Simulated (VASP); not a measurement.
Runs of VASP 6.6.1 on HgS (Metacinnabar). The structure is that of space group F-43m (No. 216), or close to it. The cells are those of the table. 

| task | level | cell | k mesh | gap on the mesh (eV) | pressure (GPa) | relaxed volume (Å³/atom) |
| --- | --- | --- | --- | --- | --- | --- |
| single point | BLYP+D4 | a = 4.226 Å, angles 60.0°, 2 atoms | 8 × 8 × 8 | none | 0.4 | - |
| single point | revPBE | a = 4.281 Å, angles 60.0°, 2 atoms | 8 × 8 × 8 | none | 0.2 | - |
| relaxation of cell and atoms | BLYP+D4 | relaxed from a = 4.138 Å, angles 60.0°, 2 atoms | 8 × 8 × 8 | none | 0.0 | 26.90 |
| relaxation of cell and atoms | revPBE | relaxed from a = 4.138 Å, angles 60.0°, 2 atoms | 8 × 8 × 8 | none | 0.0 | (a) |

Alike in all rows: potentials or basis VASP PAW PBE potentials, release 64 (Hg, S); no spin polarisation; cutoff (eV) 500; smearing fermi-dirac 0.05 eV.

Task: Fill in the values left out.

Result: (a) 27.84.

Caveats: the PAW data sets were made with another functional, which shifts forces and pressure a little; spin-orbit coupling is left out, which moves the levels of the heavy elements; pairwise dispersion overbinds metals, which lowers pressure and volume (some runs); the volume moved by +11 % from the deposited cell, more than functionals usually miss (some runs).

A k mesh can miss the band edges, and the runs leave out spin-orbit coupling on Hg.

A gap of «none» marks levels without a gap at the run's occupations.

Wall times with 2 atoms in the input: revPBE single point, 14 s; BLYP+D4 single point, 21 s; revPBE cell relaxation, 38 s; BLYP+D4 cell relaxation, 47 s. They ran on one MPI rank of Intel Xeon Platinum 8488C (Sapphire Rapids). Launch command: `mpirun -np 1 vasp_std > vasp.out`. Each time covers all that its run computed. The hosts were shared with other jobs.
